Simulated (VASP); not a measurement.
Set up this calculation in VASP 6.6.1, as the native input.

```yaml
Task: single point
Functional: PBE
Potentials_or_basis: VASP PAW PBE potentials, release 64 (Si)
Cutoff: 500 eV
k_mesh: 22 × 22 × 22
Occupations: gaussian, width 0.1 eV
Spin: no spin polarisation
Dipole_correction: no
Further_INCAR_settings: ALGO = Normal; EDIFF = 1e-06; NBANDS = 8
```

The structure of Si lies in POSCAR:

```
Si
1.0
    2.5323304326      0.0000000000      0.0000000000
    0.0000000000      2.5323304326      0.0000000000
    0.0000000000      0.0000000000      2.5323304326
Si
1
Direct
    0.0000000000      0.0000000000      0.0000000000
```

The cell was generated, and may not be a known phase.

One way to write it, as run:

INCAR

```
SYSTEM = Si
PREC     = Accurate       ! precision mode
ENCUT    = 500            ! plane-wave cutoff, eV
EDIFF    = 1E-6           ! SCF threshold, eV
ISMEAR   = 0              ! smearing method
SIGMA    = 0.1            ! smearing width, eV
LREAL    = .FALSE.        ! projectors in reciprocal space
LASPH    = .TRUE.         ! aspherical terms in the spheres
NELM     = 120            ! most SCF steps
ALGO     = Normal         ! electronic algorithm
ISIF     = 2              ! what is computed and relaxed
LWAVE    = .FALSE.        ! write WAVECAR
LCHARG   = .FALSE.        ! write CHGCAR
GGA      = PE             ! functional
NBANDS   = 8              ! bands
GGA_COMPAT= .FALSE.
```

KPOINTS

```
Automatic mesh
0
G
  22 22 22
  0 0 0
```

Potentials or basis: VASP PAW PBE potentials, release 64 (Si).

Command:

```console
$ cat potpaw_PBE.64/Si/POTCAR > POTCAR
$ mpirun -np 1 vasp_std > vasp.out
```

It gave:

| Quantity | Value |
| --- | --- |
| Pressure | 0.0 GPa |
| Band gap on the k mesh | zero (bands 2 and 3 overlap by 10.31 eV) |

It took 36 s on 1 thread of Intel Xeon 8481C, on a shared host, peak memory 0.14 GiB.
